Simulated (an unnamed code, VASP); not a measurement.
**Pt2I: VASP beside the unnamed code**

INCAR

```
SYSTEM = Pt2I
  PREC = Accurate
  ENCUT = 600
  EDIFF = 1E-6
  ISMEAR = 0
  SIGMA = 0.1
  LREAL = .FALSE.
  LASPH = .TRUE.
  NELM = 100
  ALGO = Normal
  ISIF = 3
  LWAVE = .FALSE.
  LCHARG = .FALSE.
  GGA = PE
  IBRION = 2
  NSW = 90
  EDIFFG = -0.04
```

Contents of KPOINTS:

```
regular mesh
0
G
  6 6 6
  0 0 0
```

Contents of POSCAR:

```
Pt2I
1.0
   -1.9280861124      1.9280861124      4.7298362444
    1.9280861124     -1.9280861124      4.7298362444
    1.9280861124      1.9280861124     -4.7298362444
Pt I
2 1
Direct
    0.6650000000      0.6650000000      0.0000000000
    0.3350000000      0.3350000000      0.0000000000
    0.0000000000      0.0000000000      0.0000000000
```

Input for the unnamed code:

```yaml
crystal:
  lattice:
    - [-1.9280861124, 1.9280861124, 4.7298362444]
    - [1.9280861124, -1.9280861124, 4.7298362444]
    - [1.9280861124, 1.9280861124, -4.7298362444]
  atoms:
    - { symbol: Pt, position: [0.665, 0.665, 0.0] }
    - { symbol: Pt, position: [0.335, 0.335, 0.0] }
    - { symbol: I, position: [0.0, 0.0, 0.0] }
basis:
  ecutwfc: 420
kpoints:
  mp_grid: { grid: [6, 6, 6] }
hamiltonian:
  xc: pbe
scf:
  occupations: { method: gaussian, width: 0.1 }
  lower_state_search: "off"
output:
  forces: true
  stress: true
  eigenvalues: true
relax:
  adjacent_minimum: "off"
  f_tol: 0.04
  max_steps: 70
  cell: { stress_tol: 0.4 }
```

Alike in both runs: task relaxation of cell and atoms; functional PBE; k mesh 6 × 6 × 6; occupations gaussian, width 0.1 eV; no spin polarisation.

|  | VASP | unnamed code |
| --- | --- | --- |
| version | VASP 6.6.1 | unnamed code |
| potentials or method | VASP PAW PBE potentials, release 64 (Pt, I), cutoff 600 eV | scalar-relativistic, plane waves, PAW |
| valence electrons in the cell | 27 | 53 |

|  | VASP | unnamed code | unnamed code less VASP |
| --- | --- | --- | --- |
| gap on the k mesh at the Fermi level, each at its own relaxed structure (eV) | none | none | - |
| relaxed volume (Å³/atom) | 19.16 | 19.20 | +0.034 |
| relaxed length of the cell vector where the two differ most in proportion (Å) | 5.013 | 5.031 | +0.0179 |

A gap of «none» marks a metal or a gap that the smearing closes. VASP's potentials hold 27 valence electrons a cell and the unnamed code's 53, so a difference there can come from the potentials and not from the codes.

The k mesh is coarse, so the values compare programs but aren't converged. Spin-orbit coupling is off throughout. Noted on VASP's run: the volume moved by over 15 %.

Run times:

- unnamed code: 25 s of wall time on 1 thread of an AMD EPYC 7R43 (Zen 3), started by `dft run input.yaml --threads 1 --pin off --max-ram 2560MiB --backend cpu --events-out ev --progress --plain --runs-dir out`.

Each run was timed once on a shared host, so it is rough. The unnamed code's time covers its whole relaxation, of 7 steps. The unnamed code was a development build.
